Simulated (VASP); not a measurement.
A run of VASP 6.6.1 is set up as follows.

INCAR

```
SYSTEM = I
PREC = Accurate ; ENCUT = 500
EDIFF = 1E-7 ; ISMEAR = -1
SIGMA = 0.08 ; LREAL = .FALSE.
LASPH = .TRUE. ; NELM = 120
ALGO = Normal ; ISIF = 3
LWAVE = .FALSE. ; LCHARG = .FALSE.
GGA = PE ; IBRION = 2
NSW = 60 ; EDIFFG = -0.005
GGA_COMPAT = .FALSE. ; NELMIN = 4
```

The input KPOINTS:

```
regular mesh
0
G
  13 13 13
  0 0 0
```

POSCAR

```
I
1.0
    0.0000000000      2.5712815907      2.5712815907
    2.5712815907      0.0000000000      2.5712815907
    2.5712815907      2.5712815907      0.0000000000
I
1
Direct
    0.0000000000      0.0000000000      0.0000000000
```

Potentials or basis: VASP PAW PBE potentials, release 64 (I).

Launch:

```console
$ cat potpaw_PBE.64/I/POTCAR > POTCAR
$ mpirun -np 1 vasp_std > vasp.out
```

**Question.** Estimate the relaxed volume.

**Answer.** 35.18 Å³/atom.

**Question.** Estimate the space group after relaxing (to 0.1 Å).

**Answer.** Fm-3m (No. 225).

**Question.** Predict the band gap on the k mesh.

**Answer.** Zero (an odd number of electrons rules out a gap without spin polarisation).

**Question.** Estimate the relaxed cell.

**Answer.** a = 3.678 Å, b = 3.678 Å, c = 3.678 Å, α = 60.00°, β = 60.00°, γ = 60.00°.

The path:
| step | energy change (eV) | largest force (eV/Å) | pressure (GPa) | volume (Å³) |
| --- | --- | --- | --- | --- |
| 1 | 0.0000 | 0.0000 | 0.85 | 34.00 |
| 2 | -0.0028 | 0.0000 | 0.18 | 34.90 |
| 3 | -0.0030 | 0.0000 | -0.01 | 35.18 |

Caveat: spin-orbit coupling is left out, which moves the levels of the heavy elements; an odd number of electrons without spin polarisation forces a metal; a magnetic or distorted state may lie lower.

Time and hardware: the PBE cell relaxation behind this took 32 s of wall time on one MPI rank of Intel Xeon (Emerald Rapids). The host was shared, so the time is rough.
